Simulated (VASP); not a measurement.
A run of VASP 6.6.1:

File INCAR:

```
SYSTEM = AlTc12
ALGO     = Normal         ! electronic algorithm
EDIFF    = 1E-6           ! SCF threshold, eV
ENCUT    = 520            ! plane-wave cutoff, eV
GGA      = PE             ! functional
ISIF     = 2              ! what is computed and relaxed
ISMEAR   = 0              ! smearing method
LASPH    = .True.         ! aspherical terms in the spheres
LCHARG   = .False.        ! write CHGCAR
LREAL    = .False.        ! projectors in reciprocal space
LWAVE    = .False.        ! write WAVECAR
NBANDS   = 92             ! bands
NELM     = 80             ! most SCF steps
PREC     = Accurate       ! precision mode
SIGMA    = 0.1            ! smearing width, eV
```

File KPOINTS:

```
k-points
0
Gamma
  4 4 1
  0 0 0
```

Contents of POSCAR:

```
AlTc12
1.0
    5.4800000000      0.0000000000      0.0000000000
    2.7400000000      4.7458190000      0.0000000000
    0.0000000000      0.0000000000     15.3949600000
Tc Al
12 1
Direct
    0.0000000000      0.0000000000      0.0649563234
    0.5000000000      0.0000000000      0.0649563234
   -0.0000000527      0.5000001054      0.0649563234
    0.4999999473      0.5000001054      0.0649563234
   -0.1666667018      0.3333334036      0.2076965448
    0.3333332982      0.3333334036      0.2076965448
   -0.1666666491      0.8333332982      0.2076965448
    0.3333333509      0.8333332982      0.2076965448
    0.0000000000      0.0000000000      0.3504367663
    0.5000000000      0.0000000000      0.3504367663
   -0.0000000527      0.5000001054      0.3504367663
    0.4999999473      0.5000001054      0.3504367663
    0.7460013699      0.2761607638      0.5076310689
```

Potentials or basis: VASP PAW PBE potentials, release 64 (Tc_pv, Al).

Launch:

```console
$ cat potpaw_PBE.64/Tc_pv/POTCAR potpaw_PBE.64/Al/POTCAR > POTCAR
$ mpirun -np 1 vasp_std > vasp.out
```

Hardware: 1 thread of Intel Xeon 8481C, on a shared host.

Q: Estimate the wall time of this run.

A: Run time: 24 min on 1 thread of Intel Xeon 8481C, on a shared host, peak memory 0.63 GiB. Counts: scf iterations 25, k points 10.
